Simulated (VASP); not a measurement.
Write the native input for VASP 6.6.1 that does the following.

```yaml
Task: single point
Functional: PBE
Potentials_or_basis: VASP PAW PBE potentials, release 64 (Mg, O)
Cutoff: 600 eV
k_mesh: 13 × 13 × 13
Occupations: fermi-dirac, width 0.02 eV
Spin: no spin polarisation
Dipole_correction: no
Further_INCAR_settings: ALGO = Normal; EDIFF = 1e-06; NBANDS = 11
```

The structure of MgO (rocksalt type) lies in POSCAR:

```
MgO
1.0
    0.0000000000      2.1269412140      2.1269412140
    2.1269412140      0.0000000000      2.1269412140
    2.1269412140      2.1269412140      0.0000000000
Mg O
1 1
Direct
    0.0000000000      0.0000000000      0.0000000000
    0.5000000000      0.5000000000      0.5000000000
```

These files were run (other wordings do the same):

INCAR

```
SYSTEM = MgO
PREC = Accurate ; ENCUT = 600
EDIFF = 1E-6 ; ISMEAR = -1
SIGMA = 0.02 ; LREAL = .False.
LASPH = .True. ; NELM = 120
ALGO = Normal ; ISIF = 2
LWAVE = .False. ; LCHARG = .True.
GGA = PE ; LELF = .True.
LVHAR = .True. ; NBANDS = 11
GGA_COMPAT = .False.
```

KPOINTS

```
Automatic mesh
0
Gamma
  13 13 13
  0 0 0
```

Potentials or basis: VASP PAW PBE potentials, release 64 (Mg, O).

Run with:

```console
$ cat potpaw_PBE.64/Mg/POTCAR potpaw_PBE.64/O/POTCAR > POTCAR
$ mpirun -np 1 vasp_std > vasp.out
```

Results of the run:

| Quantity | Value |
| --- | --- |
| Pressure | -1.0 GPa |
| Band gap on the k mesh | 4.44 eV |

Caveat: an odd mesh through Γ misses points on the zone boundary, where band edges can lie.

Wall time 14 s on 1 thread of Intel Xeon 8481C, with other jobs on the host, peak memory 0.15 GiB.
